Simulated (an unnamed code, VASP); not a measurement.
# AlVC4N4: VASP beside the unnamed code

```
CELL_PARAMETERS angstrom
5.83066 0.00000 0.00000
0.00000 5.83066 0.00000
0.00000 0.00000 5.83066
ATOMIC_POSITIONS crystal
Al 0.50000 0.50000 0.50000
V 0.00000 0.00000 0.00000
C 0.18982 0.18982 0.18982
C 0.18982 0.81018 0.81018
C 0.81018 0.18982 0.81018
C 0.81018 0.81018 0.18982
N 0.30567 0.30567 0.30567
N 0.30567 0.69433 0.69433
N 0.69433 0.30567 0.69433
N 0.69433 0.69433 0.30567
```

Alike in both runs: task single point; functional PBE; k mesh 4 × 4 × 4; occupations gaussian, width 0.1 eV; collinear spin.

|  | VASP | unnamed code |
| --- | --- | --- |
| version | VASP 6.6.1 | unnamed code |
| potentials or method | VASP PAW PBE potentials, release 64 (Al, V_sv, C, N) | scalar-relativistic, plane waves, PAW |
| plane-wave cutoff (eV) | 520 | 420 |
| valence electrons in the cell | 52 | 52 |

|  | VASP | unnamed code | unnamed code less VASP |
| --- | --- | --- | --- |
| gap on the k mesh at the Fermi level (eV) | 0.13 | 0.13 | -0.001 |
| least direct gap on the mesh (eV) | 0.40 | 0.40 | +0.001 |
| pressure (GPa) | 1.2 | 0.8 | -0.35 |
| rms of the force components (eV/Å) | 1.609 | 1.440 | -0.1686 |
| net moment per atom (μB) | 0.00 | 0.00 | 0.000 |

Atom by atom the forces differ by 0.192 eV/Å (rms over components). The unnamed code's warnings: seeded moment not kept.

Noted on VASP's run: the standard files for N, O and F lose accuracy on very short bonds.

Cost of the runs:

|  | VASP | unnamed code |
| --- | --- | --- |
| wall time | not given | 15 s |
| run on | 1 core | 1 thread |
| processor | Intel Xeon 6975P-C (Granite Rapids) | Intel Xeon Platinum 8581C (Emerald Rapids) |
| launch command | `mpirun -np 1 vasp_std > vasp.out` | `dft run input.yaml --threads 1 --pin off --max-ram 2560MiB --backend cpu --events-out ev --progress --plain --runs-dir out` |

Each run was timed once on a shared host, so it is rough. A time includes anything else that the run computed. The unnamed code was a development build. These times show the scale of the cost.
